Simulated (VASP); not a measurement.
Set up this calculation in VASP 6.6.1, as the native input.

- Task: single point
- Functional: PBE
- Potentials or basis: VASP PAW PBE potentials, release 64 (Sb)
- Cutoff: 500 eV
- k mesh: 13 × 13 × 7
- Occupations: fermi-dirac, width 0.05 eV
- Spin: no spin polarisation
- Dipole correction: no
- Further INCAR settings: ALGO = Normal; EDIFF = 1e-06; NBANDS = 12

The structure of Sb lies in POSCAR:

```
Sb
1.0
    2.8707994677      0.0000000000      0.0000000000
   -1.4353997338      2.4861852682      0.0000000000
    0.0000000000      0.0000000000      4.6120086160
Sb
2
Direct
    0.3333333333      0.6666666667      0.2500000000
    0.6666666667      0.3333333333      0.7500000000
```

This isn't the form of Sb at room conditions, which is rhombohedral.

One way to write it, as run:

INCAR

```
SYSTEM = Sb
PREC = Accurate ; ENCUT = 500
EDIFF = 1E-6 ; ISMEAR = -1
SIGMA = 0.05 ; LREAL = .False.
LASPH = .True. ; NELM = 120
ALGO = Normal ; ISIF = 2
LWAVE = .False. ; LCHARG = .False.
GGA = PE ; NBANDS = 12
GGA_COMPAT = .False.
```

KPOINTS

```
Automatic mesh
0
Gamma
  13 13 7
  0 0 0
```

Potentials or basis: VASP PAW PBE potentials, release 64 (Sb).

Launch:

```bash
$ cat potpaw_PBE.64/Sb/POTCAR > POTCAR
$ mpirun -np 1 vasp_std > vasp.out
```

It gave:

```json
{
 "Pressure": "98.7 GPa",
 "Band gap on the k mesh": "zero (bands 5 and 6 overlap by 11.94 eV)"
}
```

Caveat: the cell stands under pressure; spin-orbit coupling is left out, which moves the levels of the heavy elements.

Run time: 20 s on 1 thread of Intel Xeon 8481C, with other jobs on the host, peak memory 0.17 GiB.
